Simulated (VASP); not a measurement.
**GaGe3: single point with PBE**

Crystal: GaGe3.

```
Ge Ga
1.0
     4.32083    0.00000    0.00000
     0.00000    4.32083    0.00000
     0.00000    0.00000    4.32083
Ge Ga
3 1
Direct
  0.50000 0.50000 0.00000
  0.50000 0.00000 0.50000
  0.00000 0.50000 0.50000
  0.00000 0.00000 0.00000
```

```yaml
Program: VASP 6.6.1
Task: single point
Functional: PBE
Potentials_or_basis: VASP PAW PBE potentials, release 64 (Ge_d, Ga_d)
Cutoff: 500 eV
k_mesh: 8 × 8 × 8
Occupations: fermi-dirac, width 0.02 eV
Spin: no spin polarisation
```

```json
{
  "Pressure": "-2.2 GPa",
  "Band gap on the k mesh": "zero (an odd number of electrons rules out a gap without spin polarisation)"
}
```

Levels at points of the mesh, in eV from the Fermi level:
```tsv
k point	band 25	band 26	band 27	band 28	band 29	band 30	band 31	band 32
(0.00, 0.00, 0.00)	-3.57	-3.57	-3.30	2.62	2.62	2.62	3.54	3.54
(0.50, 0.00, 0.00)	-1.75	-1.75	-1.18	-1.18	0.09	0.36	4.25	4.43
(0.50, 0.50, 0.00)	-0.67	-0.14	-0.14	0.18	0.34	0.34	0.66	1.67
(0.50, 0.50, 0.50)	-5.09	-4.65	-4.65	-4.65	6.50	6.50	6.54	6.54
```

It used 48 s of CPU time on 1 thread of Intel Xeon 8481C, on a shared host.

Caveat: an odd number of electrons without spin polarisation forces a metal; a magnetic or distorted state may lie lower.
